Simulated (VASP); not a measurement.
# YSn2B2 (P4/mbm) in VASP: single point with r2SCAN

Aim: the single point of YSn2B2 with r2SCAN.

All numbers are computed with VASP 6.6.1; they aren't measurements. Logs are shortened: lines on timing, memory, paths and dates and some standing lists are left out, and cuts for length are marked.

## 1. The cell of the first run

The structure is tetragonal, space group P4/mbm (No. 127). Conventional cell: a = 7.453 Å, b = 7.453 Å, c = 3.671 Å, α = 90.00°, β = 90.00°, γ = 90.00°. Within 2.8 Å of Sn (site symmetry m2m) lie 3 B at 2.13 to 2.22 Å. B (site symmetry m2m) has 3 Sn at 2.13 to 2.22 Å within 2.8 Å. Within 4.4 Å of Y (site symmetry 4/m) lie 8 B at 3.36 Å and 8 Sn at 3.40 Å and 2 Y at 3.67 Å.

## 2. Single point, r2SCAN

File POSCAR:

```
YSn2B2
1.0
    7.4527883154      0.0000000000      0.0000000000
    0.0000000000      7.4527883154      0.0000000000
    0.0000000000      0.0000000000      3.6706124159
Sn B Y
4 4 2
Direct
    0.1435441031      0.6435441031      0.5000000000
    0.3564558969      0.1435441031      0.5000000000
    0.8564558969      0.3564558969      0.5000000000
    0.6435441031      0.8564558969      0.5000000000
    0.3453437039      0.8453437039      0.5000000000
    0.1546562961      0.3453437039      0.5000000000
    0.6546562961      0.1546562961      0.5000000000
    0.8453437039      0.6546562961      0.5000000000
    0.0000000000      0.0000000000      0.0000000000
    0.5000000000      0.5000000000      0.0000000000
```

File INCAR.step1:

```
PREC = Accurate
ENCUT = 520
ISMEAR = 1
SIGMA = 0.0305
LREAL = F
LASPH = T
NELM = 60
NBANDS = 56
GGA = PE
ALGO = Normal
EDIFF = 1E-4
LWAVE = T
LCHARG = F
```

File INCAR.step2:

```
PREC = Accurate
ENCUT = 520
EDIFF = 1E-6
ISMEAR = 1
SIGMA = 0.0305
LREAL = F
LASPH = T
NELM = 60
ALGO = Normal
ISIF = 2
LWAVE = F
LCHARG = T
METAGGA = R2SCAN
LMIXTAU = T
LELF = T
LVHAR = T
NBANDS = 56
ISTART = 1
```

File KPOINTS:

```
regular mesh
0
Gamma
  4 4 6
```

Potentials or basis: VASP PAW PBE potentials, release 64 (Sn_d, B, Y_sv).

Command:

```sh
cat potpaw_PBE.64/Sn_d/POTCAR potpaw_PBE.64/B/POTCAR potpaw_PBE.64/Y_sv/POTCAR > POTCAR
cp INCAR.step1 INCAR
mpirun -np 1 vasp_std > vasp.out
cp INCAR.step2 INCAR
mpirun -np 1 vasp_std > vasp.out
```

OUTCAR:

```text
PREC = Accurate
   ENCUT = 520
   EDIFF = 1E-6
   ISMEAR = 1
   LREAL = F
   LASPH = T
   NELM = 60
   ISIF = 2
   METAGGA = R2SCAN
   ISTART = 1

 ion  position               nearest neighbor table
   1  0.144  0.644  0.500-   5 2.13   6 2.22   8 2.22   3 3.03   9 3.40  10 3.40   9 3.40  10 3.40

   2  0.356  0.144  0.500-   6 2.13   5 2.22   7 2.22   4 3.03   9 3.40  10 3.40   9 3.40  10 3.40

   3  0.856  0.356  0.500-   7 2.13   6 2.22   8 2.22   1 3.03   9 3.40  10 3.40   9 3.40  10 3.40

   4  0.644  0.856  0.500-   8 2.13   7 2.22   5 2.22   2 3.03   9 3.40  10 3.40   9 3.40  10 3.40

   5  0.345  0.845  0.500-   1 2.13   2 2.22   4 2.22
   6  0.155  0.345  0.500-   2 2.13   1 2.22   3 2.22
   7  0.655  0.155  0.500-   3 2.13   2 2.22   4 2.22
   8  0.845  0.655  0.500-   4 2.13   3 2.22   1 2.22
   9  0.000  0.000  0.000-   1 3.40   2 3.40   3 3.40   4 3.40   1 3.40   2 3.40   3 3.40   4 3.40

  10  0.500  0.500  0.000-   1 3.40   2 3.40   3 3.40   4 3.40   1 3.40   2 3.40   3 3.40   4 3.40

  LATTYP: Found a simple tetragonal cell.
 ALAT       =     7.4527883154
 C/A-ratio  =     0.4925153192

  Lattice vectors:

 A1 = (   7.4527883154,   0.0000000000,   0.0000000000)
 A2 = (   0.0000000000,   7.4527883154,   0.0000000000)
 A3 = (   0.0000000000,   0.0000000000,   3.6706124159)

Analysis of symmetry for initial positions (statically):
=====================================================================
 Subroutine PRICEL returns:
 Original cell was already a primitive cell.

 Routine SETGRP: Setting up the symmetry group for a
 simple tetragonal supercell.

 Subroutine GETGRP returns: Found 16 space group operations
 (whereof  8 operations were pure point group operations)
 out of a pool of 16 trial point group operations.

The static configuration has the point symmetry C_4h.
 The point group associated with its full space group is D_4h.

Analysis of symmetry for dynamics (positions and initial velocities):
=====================================================================
 Subroutine PRICEL returns:
 Original cell was already a primitive cell.

 Routine SETGRP: Setting up the symmetry group for a
 simple tetragonal supercell.

 Subroutine GETGRP returns: Found 16 space group operations
 (whereof  8 operations were pure point group operations)
 out of a pool of 16 trial point group operations.

The dynamic configuration has the point symmetry C_4h.
 The point group associated with its full space group is D_4h.

 Subroutine INISYM returns: Found 16 space group operations
 (whereof  8 operations are pure point group operations),
 and found     1 'primitive' translations

----------------------------------------------------------------------------------------

                                     Primitive cell

  volume of cell :     203.8807

  direct lattice vectors                    reciprocal lattice vectors
     7.452788315  0.000000000  0.000000000     0.134177969  0.000000000  0.000000000
     0.000000000  7.452788315  0.000000000     0.000000000  0.134177969  0.000000000
     0.000000000  0.000000000  3.670612416     0.000000000  0.000000000  0.272434103

  length of vectors
     7.452788315  7.452788315  3.670612416     0.134177969  0.134177969  0.272434103

  position of ions in fractional coordinates (direct lattice)
     0.143544103  0.643544103  0.500000000
     0.356455897  0.143544103  0.500000000
     0.856455897  0.356455897  0.500000000
     0.643544103  0.856455897  0.500000000
     0.345343704  0.845343704  0.500000000
     0.154656296  0.345343704  0.500000000
     0.654656296  0.154656296  0.500000000
     0.845343704  0.654656296  0.500000000
     0.000000000  0.000000000  0.000000000
     0.500000000  0.500000000  0.000000000

  ion indices of the primitive-cell ions
   primitive index   ion index
                 1           1
                 2           2
                 3           3
                 4           4
                 5           5
                 6           6
                 7           7
                 8           8
                 9           9
                10          10

----------------------------------------------------------------------------------------

 KPOINTS: regular mesh

Automatic generation of k-mesh.
 Grid dimensions read from file:
 generate k-points for:    4    4    6

 Generating k-lattice:

  Cartesian coordinates                     Fractional coordinates (reciprocal lattice)
     0.033544492  0.000000000  0.000000000     0.250000000  0.000000000  0.000000000
     0.000000000  0.033544492  0.000000000     0.000000000  0.250000000  0.000000000
     0.000000000  0.000000000  0.045405684     0.000000000  0.000000000  0.166666667

  Length of vectors
     0.033544492  0.033544492  0.045405684

  Shift w.r.t. Gamma in fractional coordinates (k-lattice)
     0.000000000  0.000000000  0.000000000

 Subroutine IBZKPT returns following result:
 ===========================================

 Found     24 irreducible k-points:

 Following reciprocal coordinates:
            Coordinates               Weight
  0.000000  0.000000  0.000000      1.000000
  0.250000  0.000000  0.000000      4.000000
  0.500000  0.000000  0.000000      2.000000
  0.250000  0.250000  0.000000      4.000000
  0.500000  0.250000  0.000000      4.000000
  0.500000  0.500000  0.000000      1.000000
[... 16 lines left out ...]
  0.500000  0.250000  0.500000      4.000000
  0.500000  0.500000  0.500000      1.000000
   k-points           NKPTS =     24   k-points in BZ     NKDIM =     24   number of bands    NBANDS=     56
   number of dos      NEDOS =    301   number of ions     NIONS =     10
   total plane-waves  NPLWV =  87808
   dimension x,y,z NGX =    56 NGY =   56 NGZ =   28
   dimension x,y,z NGXF=   112 NGYF=  112 NGZF=   56
   ions per type =               4   4   2
   NGX,Y,Z   is equivalent  to a cutoff of  12.49, 12.49, 12.68 a.u.
   NGXF,Y,Z  is equivalent  to a cutoff of  24.98, 24.98, 25.36 a.u.
 SYSTEM =  unknown system
   PREC   = accura    normal or accurate (medium, high low for compatibility)
   ISTART =      1    job   : 0-new  1-cont  2-samecut
   ICHARG =      0    charge: 1-file 2-atom 10-const
   ISPIN  =      1    spin polarized calculation?
   LNONCOLLINEAR =      F non collinear calculations
   LSORBIT =      F    spin-orbit coupling
   LASPH  =      T    aspherical Exc in radial PAW
   ENCUT  =  520.0 eV  38.22 Ry    6.18 a.u.  13.86 13.86  6.82*2*pi/ulx,y,z
   NELM   =     60;   NELMIN=  2; NELMDL=  0     # of ELM steps
   EDIFF  = 0.1E-05   stopping-criterion for ELM
   LREAL  =      F    real-space projection
   EDIFFG = 0.1E-04   stopping-criterion for IOM
   NSW    =      0    number of steps for IOM
   IBRION =     -1    ionic relax: 0-MD 1-quasi-New 2-CG
   NFREE  =      0    steps in history (QN), initial steepest desc. (CG)
   ISIF   =      2    stress and relaxation
   ISYM   =      2    0-nonsym 1-usesym 2-fastsym
   POTIM  = 0.5000    time-step for ionic-motion
   TEBEG  =    0.0;   TEEND  =   0.0 temperature during run
   PSTRESS=    0.0 pullay stress
   NELECT =      90.0000    total number of electrons
   NUPDOWN=      -1.0000    fix difference up-down
   EMIN   =  10.00;   EMAX   =-10.00  energy-range for DOS
   EFERMI =   0.00;   METHOD = LEGACY
   ISMEAR =     1;   SIGMA  =   0.03  broadening in eV -4-tet -1-fermi 0-gaus
   EFERMI_NEDOS =   21; number of points for ismear=-14 and -15
   IALGO  =     38    algorithm
   IMIX   =      4    mixing-type and parameters
     AMIX     =   0.40;   BMIX     =  1.00
     AMIX_MAG =   1.60;   BMIX_MAG =  1.00
  volume/ion in A,a.u.               =      20.39       137.59
  Fermi-wavevector in a.u.,A,eV,Ry     =   1.246513  2.355569 21.140675  1.553796
  Thomas-Fermi vector in A             =   2.380687
   LORBIT       =      0    0 simple, 1 ext, 2 COOP (PROOUT), +10 PAW based schemes
   METAGGA = R2SCAN    functional components
   LHFCALC =     F    Hartree Fock is set to
   AEXX    =    0.0000 exact exchange contribution
   IVDW    =     0    specifies the selected vdW correction
   LEPSILON=     F    determine dielectric tensor
   LRPA    =     F    only Hartree local field effects (RPA)
 non-spin polarized calculation
 Methfessel and Paxton  Order N= 1 SIGMA  =   0.03
  energy-cutoff  :      520.00
  volume of cell :      203.88
 maximum number of plane-waves:      5548
 NGX is ok and might be reduce to    56

 number of electron      90.0000032 magnetization

 Free energy of the ion-electron system (eV)
  ---------------------------------------------------
  ext. energy  EPLUGINS =         0.00000000
  ---------------------------------------------------
  free energy    TOTEN  =      -162.90676832 eV

  energy without entropy =     -162.90671422  energy(sigma->0) =     -162.90675029

 E-fermi :   6.4791     XC(G=0): -10.9264

 val. band max:        6.4774435306   @ k =   0.0000   0.0000   0.1667
 cond. band min:       6.4813163775   @ k =   0.2500   0.0000   0.1667
 fundamental gap:      0.0038728469
 Fermi energy:         6.4791283198

 k-point     1 :       0.0000    0.0000    0.0000
  band No.  band energies     occupation
      1     -38.9880      2.00000
      2     -38.9878      2.00000
      3     -18.3272      2.00000
      4     -18.3272      2.00000
      5     -18.3210      2.00000
      6     -18.3210      2.00000
[... 48 lines left out ...]
     55      10.0472      0.00000
     56      10.2411      0.00000

 k-point     2 :       0.2500    0.0000    0.0000
  band No.  band energies     occupation
      1     -38.9880      2.00000
      2     -38.9879      2.00000
      3     -18.3264      2.00000
      4     -18.3263      2.00000
      5     -18.3220      2.00000
      6     -18.3219      2.00000
[... 48 lines left out ...]
     55      10.1118      0.00000
     56      10.1570      0.00000

 k-point     3 :       0.5000    0.0000    0.0000
  band No.  band energies     occupation
      1     -38.9879      2.00000
      2     -38.9879      2.00000
      3     -18.3243      2.00000
      4     -18.3243      2.00000
      5     -18.3240      2.00000
      6     -18.3240      2.00000
[... 1172 lines left out ...]
 k-point    23 :       0.5000    0.2500    0.5000
  band No.  band energies     occupation
      1     -38.9705      2.00000
      2     -38.9705      2.00000
      3     -18.3738      2.00000
      4     -18.3738      2.00000
      5     -18.2965      2.00000
      6     -18.2965      2.00000
[... 48 lines left out ...]
     55       9.5410      0.00000
     56       9.5410      0.00000

 k-point    24 :       0.5000    0.5000    0.5000
  band No.  band energies     occupation
      1     -38.9705      2.00000
      2     -38.9705      2.00000
      3     -18.3738      2.00000
      4     -18.3738      2.00000
      5     -18.2967      2.00000
      6     -18.2967      2.00000
[... 48 lines left out ...]
     55       9.8725      0.00000
     56       9.8725      0.00000

------------------------ aborting loop because EDIFF is reached ----------------------------------------

  FORCE on cell =-STRESS in cart. coord.  units (eV):
  Direction    XX          YY          ZZ          XY          YZ          ZX
  --------------------------------------------------------------------------------------
  -------------------------------------------------------------------------------------
  Total       -0.0624584     -0.0624584     -0.0395210      0.0000000      0.0000000      0.0000000
  in kB       -0.4908233     -0.4908233     -0.3105724      0.0000000      0.0000000      0.0000000
  external PRESSURE =      -0.4307397 kB  Pullay stress =       0.0000000 kB

 VOLUME and BASIS-vectors are now :
 -----------------------------------------------------------------------------
  energy-cutoff  :      520.00
  volume of cell :      203.88
      direct lattice vectors                 reciprocal lattice vectors
     7.452788315  0.000000000  0.000000000     0.134177969  0.000000000  0.000000000
     0.000000000  7.452788315  0.000000000     0.000000000  0.134177969  0.000000000
     0.000000000  0.000000000  3.670612416     0.000000000  0.000000000  0.272434103

 POSITION                                       TOTAL-FORCE (eV/Angst)
 -----------------------------------------------------------------------------------
      1.06980      4.79620      1.83531         0.005032      0.005032      0.000000
      2.65659      1.06980      1.83531        -0.005032      0.005032     -0.000000
      6.38298      2.65659      1.83531        -0.005032     -0.005032      0.000000
      4.79620      6.38298      1.83531         0.005032     -0.005032      0.000000
      2.57377      6.30017      1.83531        -0.005330     -0.005330      0.000000
      1.15262      2.57377      1.83531         0.005330     -0.005330      0.000000
      4.87901      1.15262      1.83531         0.005330      0.005330      0.000000
      6.30017      4.87901      1.83531        -0.005330      0.005330     -0.000000
      0.00000      0.00000      0.00000        -0.000000     -0.000000      0.000000
      3.72639      3.72639      0.00000        -0.000000     -0.000000      0.000000
 -----------------------------------------------------------------------------------
    total drift:                                0.000000      0.000000      0.000000

  FREE ENERGIE OF THE ION-ELECTRON SYSTEM (eV)
  ---------------------------------------------------
  free  energy   TOTEN  =      -162.9067683245 eV

  energy  without entropy=     -162.9067142233  energy(sigma->0) =     -162.90675029
```

Run time: 20 min. Hardware: 1 thread of Intel Xeon 8481C, shared host; peak memory 0.48 GiB.

What came out:

| Item | Value |
| --- | --- |
| Free energy | -162.9068 eV |
| Pressure | 0.0 GPa |
| Largest force | 0.008 eV/Å |
| Band gap on the k mesh | zero (bands 45 and 46 overlap by 2.46 eV) |

Forces in eV/Å, atoms in the order of the input:
```
Sn   0.005  0.005  0.000
Sn  -0.005  0.005  0.000
Sn  -0.005 -0.005  0.000
Sn   0.005 -0.005  0.000
B   -0.005 -0.005  0.000
B    0.005 -0.005  0.000
B    0.005  0.005  0.000
B   -0.005  0.005  0.000
Y    0.000  0.000  0.000
Y    0.000  0.000  0.000
```

Caveat: the PAW data sets were made with another functional, which shifts forces and pressure a little; spin-orbit coupling is left out, which moves the levels of the heavy elements.
